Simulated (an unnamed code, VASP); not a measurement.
## Two plane-wave programs on ZnSe

POSCAR

```
ZnSe
1.0
    0.0000000000      2.8324206844      2.7474480639
    2.8324206844      0.0000000000      2.7474480639
    2.8324206844      2.8324206844      0.0000000000
Zn Se
1 1
Direct
    0.0000000000      0.0000000000      0.0000000000
    0.2500000000      0.2500000000      0.2500000000
```

INCAR.step1

```
PREC = Accurate
ENCUT = 520
ISMEAR = 0
SIGMA = 0.01
LREAL = F
LASPH = T
NELM = 150
LNONCOLLINEAR = T
MAGMOM = 0 0 0 0 0 0
LSORBIT = T
GGA_COMPAT = F
NBANDS = 30
GGA = PE
ALGO = Normal
EDIFF = 1E-4
LWAVE = T
LCHARG = F
```

Contents of INCAR.step2:

```
PREC = Accurate
ENCUT = 520
EDIFF = 1E-7
ISMEAR = 0
SIGMA = 0.01
LREAL = F
LASPH = T
NELM = 150
ALGO = Normal
ISIF = 2
LWAVE = F
LCHARG = T
LNONCOLLINEAR = T
MAGMOM = 0 0 0 0 0 0
LORBIT = 11
LSORBIT = T
GGA_COMPAT = F
LORBMOM = T
METAGGA = R2SCAN
LMIXTAU = T
LVHAR = T
NBANDS = 30
ISTART = 1
```

The input KPOINTS:

```
Automatic mesh
0
Gamma
  8 8 8
```

Input for the unnamed code:

```yaml
crystal:
  lattice:
    - [0.0, 2.8324206844, 2.7474480639]
    - [2.8324206844, 0.0, 2.7474480639]
    - [2.8324206844, 2.8324206844, 0.0]
  atoms:
    - { symbol: Zn, position: [0.0, 0.0, 0.0] }
    - { symbol: Se, position: [0.25, 0.25, 0.25] }
kpoints:
  mp_grid: { grid: [8, 8, 8] }
  band_path:
    path:
      - [0.0, 0.0, 0.0]
      - [-0.5, -0.5, 0.0]
      - [-0.375, -0.375, 0.25]
      - [-0.375, 0.0, 0.375]
      - [0.0, 0.0, 0.5]
      - [-0.5, -0.25, 0.25]
    npoints: 1
hamiltonian:
  xc: r2scan
scf:
  occupations: { method: fixed }
  n_extra_bands: 8
magnetization:
  noncollinear: true
  spin_orbit: true
output:
  forces: true
  stress: true
  eigenvalues: true
  write_density: true
  write_potential: true
  elf: true
  volumetric_format: npy
```

Change from the starting cell: uniaxial_z strain -3.0%.

Alike in both runs: task single point; functional r2SCAN; k mesh 8 × 8 × 8; non-collinear spin, spin-orbit coupling.

|  | VASP | unnamed code |
| --- | --- | --- |
| version | VASP 6.6.1 | unnamed code |
| potentials or method | VASP PAW PBE potentials, release 64 (Zn, Se) | plane waves, PAW |
| plane-wave cutoff (eV) | 520 | 500 |
| occupations | gaussian, width 0.01 eV | fixed |
| valence electrons in the cell | 18 | 28 |

The unnamed code gave:

* pressure (GPa): 2.1
* traceless stress, the component that is largest in VASP (GPa): 0.69

Question: Which values does VASP return?

Answer: Pressure (GPa): 2.2; traceless stress, the component that is largest in VASP (GPa): 0.71.

VASP's potentials were made for PBE, not for r2SCAN. VASP's potentials hold 18 valence electrons a cell and the unnamed code's 28, so a difference there can come from the potentials and not from the codes.

How long it took:

- unnamed code: 9.3 s of wall time on 1 NVIDIA H100 GPU, with 2 threads of an AMD EPYC 7R13 (Zen 3).

Each time is that of a single run on a host shared with other jobs, which can slow it. A run may also have computed things that aren't shown. The unnamed code was a development build.
